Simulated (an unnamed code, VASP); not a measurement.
**One calculation of Mg, two programs**

Contents of INCAR:

```
SYSTEM = Mg
ALGO     = Fast           ! electronic algorithm
EDIFF    = 1E-6           ! SCF threshold, eV
ENCUT    = 520            ! plane-wave cutoff, eV
GGA      = PS             ! functional
ISIF     = 2              ! what is computed and relaxed
ISMEAR   = -1             ! smearing method
LASPH    = .True.         ! aspherical terms in the spheres
LCHARG   = .False.        ! write CHGCAR
LREAL    = .False.        ! projectors in reciprocal space
LWAVE    = .False.        ! write WAVECAR
NBANDS   = 12             ! bands
NELM     = 100            ! most SCF steps
PREC     = Accurate       ! precision mode
SIGMA    = 0.05           ! smearing width, eV
```

File KPOINTS:

```
k-points
0
Gamma
  10 10 3
  0 0 0
```

Contents of POSCAR:

```
Mg
1.0
    3.1768261656      0.0000000000      0.0000000000
   -1.5884130828      2.7512121628      0.0000000000
    0.0000000000      0.0000000000     10.3188620100
Mg
4
Direct
    0.6626000000      0.3256080000      0.7473920000
   -0.0059090000     -0.0164410000      0.5014690000
    0.3241570000      0.6757900000      0.2561080000
   -0.0182520000     -0.0028680000      0.0003590000
```

File input.yaml:

```yaml
crystal:
  lattice:
    - [3.1768261656, 0.0, 0.0]
    - [-1.5884130828, 2.7512121628, 0.0]
    - [0.0, 0.0, 10.31886201]
  atoms:
    - { symbol: Mg, position: [0.6626, 0.325608, 0.747392] }
    - { symbol: Mg, position: [-0.005909, -0.016441, 0.501469] }
    - { symbol: Mg, position: [0.324157, 0.67579, 0.256108] }
    - { symbol: Mg, position: [-0.018252, -0.002868, 0.000359] }
kpoints:
  mp_grid: { grid: [10, 10, 3] }
scf:
  occupations: { method: fermi_dirac, width: 0.05 }
hamiltonian:
  xc: pbesol
  pseudopotentials: { kind: all_electron, lapw: { basis_error: 0.001 } }
output:
  forces: true
  stress: true
  eigenvalues: true
  populations: true
```

Change from the starting cell: atoms moved at random, drawn with an rms of 0.05 Å.

Alike in both runs: task single point; functional PBEsol; k mesh 10 × 10 × 3; occupations fermi-dirac, width 0.05 eV; no spin polarisation.

```csv
,VASP,unnamed code
version,VASP 6.6.1,unnamed code
potentials or method,"VASP PAW PBE potentials, release 64 (Mg), cutoff 520 eV","all-electron LAPW, scalar-relativistic"
```

```csv
,VASP,unnamed code,unnamed code less VASP
gap on the k mesh at the Fermi level (eV),none,none,-
pressure (GPa),0.2,0.2,+0.03
"traceless stress, the component that is largest in VASP (GPa)",0.60,0.60,+0.007
rms of the force components (eV/Å),0.065,0.064,-0.0004
```

VASP's potentials were made for PBE, not for PBEsol. Atom by atom the forces differ by 0.000 eV/Å (rms over components). A gap of «none» marks a metal or a gap that the smearing closes. The unnamed code ran all-electron here, and VASP with PAW potentials.

Cost of the runs:

|  | VASP | unnamed code |
| --- | --- | --- |
| wall time | not given | 41 s |
| run on | 1 core | 2 threads |
| processor | AMD EPYC 7R13 (Zen 3) | Arm Neoverse N1 |
| launch command | `mpirun -np 1 vasp_std > vasp.out` | `dft run input.yaml --threads 2 --pin off --max-ram 8192MiB --backend cpu --events-out ev --progress --plain --runs-dir out` |

Each time is that of a single run on a host shared with other jobs, which can slow it. A run may also have computed things that aren't shown. The unnamed code was a development build. These times show the scale of the cost.
